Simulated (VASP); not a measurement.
Here is a VASP 6.6.1 calculation.

File INCAR:

```
SYSTEM = Fe
PREC = Accurate
ENCUT = 520
EDIFF = 1E-6
ISMEAR = -1
SIGMA = 0.06122561905347299
LREAL = .FALSE.
LASPH = .TRUE.
NELM = 100
ALGO = Normal
ISIF = 2
LWAVE = .FALSE.
LCHARG = .FALSE.
GGA = PE
NBANDS = 10
```

KPOINTS

```
Automatic mesh
0
G
  28 28 28
  0 0 0
```

File POSCAR:

```
Fe
1.0
   -1.3704831148      1.3704831148      1.3704831148
    1.3704831148     -1.3704831148      1.3704831148
    1.3704831148      1.3704831148     -1.3704831148
Fe
1
Direct
    0.0000000000      0.0000000000      0.0000000000
```

Potentials or basis: VASP PAW PBE potentials, release 64 (Fe).

Launch:

```sh
$ cat potpaw_PBE.64/Fe/POTCAR > POTCAR
$ mpirun -np 1 vasp_std > vasp.out
```

(1) Estimate the band gap on the k mesh.

(2) Predict the pressure.

Results:

(1) zero (band 4 reaches 8.01 eV, above the bottom of band 5 at 5.82 eV).

(2) 5.0 GPa.

Caveat: the run has no spin polarisation.

Run time: the PBE single point behind this needed 1.8 min (wall time) on one MPI rank of AMD EPYC 7R13. The host was shared with other jobs.
